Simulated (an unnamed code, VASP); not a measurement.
**One calculation of SnO2, two programs**

```xyz
6
Lattice="-2.0055 2.0055 5.1227 2.0055 -2.0055 5.1227 2.0055 2.0055 -5.1227" Properties=species:S:1:pos:R:3 pbc="T T T"
Sn    0.0000    2.0055    2.5614
Sn    0.0000    0.0000    0.0000
O     0.0000   -0.2900    8.7465
O     0.0000    2.0055    4.6404
O     0.0000    0.0000    2.0790
O     0.0000    2.0055    0.4824
```

Alike in both runs: task single point; functional PBEsol; k mesh 10 × 10 × 10; occupations gaussian, width 0.05 eV; no spin polarisation.

```csv
,VASP,unnamed code
version,VASP 6.6.1,unnamed code
potentials or method,"VASP PAW PBE potentials, release 64 (Sn_d, O)","scalar-relativistic, plane waves, PAW"
plane-wave cutoff (eV),520,420
valence electrons in the cell,52,52
```

```tsv
	VASP	unnamed code	unnamed code less VASP
gap on the k mesh at the Fermi level (eV)	0.88	0.90	+0.017
least direct gap on the mesh (eV)	1.38	1.39	+0.014
rms of the force components (eV/Å)	8.911	9.445	+0.5345
```

VASP's potentials were made for PBE, not for PBEsol, and the unnamed code warns of the same on its side. Atom by atom the forces differ by 0.542 eV/Å (rms over components).

Time and hardware:

- unnamed code: 134 s of wall time on 2 threads of an Arm Neoverse N1, started by `dft run input.yaml --threads 2 --pin off --max-ram 4096MiB --backend cpu --events-out ev --progress --plain --runs-dir out`.

Each time is that of a single run on a host shared with other jobs, which can slow it. A run may also have computed things that aren't shown. The unnamed code was a development build.
